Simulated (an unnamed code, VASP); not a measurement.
HC18N in VASP and in the unnamed code

```
CELL_PARAMETERS angstrom
7.39800 0.00000 0.00000
-3.69900 6.40686 0.00000
0.00000 0.00000 11.00000
ATOMIC_POSITIONS crystal
C 0.01743 0.00632 0.09151
C 0.23445 0.11505 0.09709
C 0.01621 0.34204 0.13440
C 0.23895 0.45008 0.10629
C 0.01328 0.66525 0.08994
C 0.23439 0.78039 0.09408
C 0.34454 0.00200 0.09137
C 0.56706 0.11387 0.09316
C 0.34620 0.33843 0.10157
C 0.56785 0.44929 0.09260
C 0.34483 0.66806 0.09476
C 0.56630 0.77932 0.08636
C 0.67372 0.00004 0.09210
C 0.89521 0.10261 0.11923
C 0.67921 0.33690 0.09532
C 0.90003 0.44952 0.10412
C 0.67415 0.66717 0.08332
C 0.90257 0.78021 0.05923
N 0.94742 0.20171 0.23660
H 0.91028 0.78878 0.95695
```

Alike in both runs: functional PBEsol; k mesh 2 × 2 × 1; occupations fermi-dirac, width 0.05 eV; no spin polarisation.

The unnamed code relaxed the structure, and its values are those at the end. VASP's run is a single point on that final structure, the one shown.

```csv
,VASP,unnamed code
version,VASP 6.6.1,unnamed code
potentials or method,"VASP PAW PBE potentials, release 64 (C_h, N_h, H_h)","scalar-relativistic, plane waves, PAW"
plane-wave cutoff (eV),1000,420
valence electrons in the cell,78,78
```

|  | VASP | unnamed code | unnamed code less VASP |
| --- | --- | --- | --- |
| rms of the force components (eV/Å) | 0.012 | 0.002 | -0.0105 |

VASP's potentials were made for PBE, not for PBEsol. The unnamed code's warnings: xc potential rough in thin density.

The k mesh is coarse, so the values compare programs but aren't converged.

Run times:

|  | VASP | unnamed code |
| --- | --- | --- |
| wall time | not given | 85 s |
| run on | 1 core | 1 thread |
| processor | Intel Xeon Platinum 8259CL (Skylake/Cascade Lake) | AMD EPYC 7R43 (Zen 3) |
| launch command | `mpirun -np 1 vasp_std > vasp.out` | `dft run input.yaml --threads 1 --pin off --max-ram 3072MiB --backend cpu --events-out ev --progress --plain --runs-dir out` |

Each run was timed once on a host shared with other jobs, which can slow it. The unnamed code's time covers its whole relaxation, of 18 steps. The unnamed code was a development build.
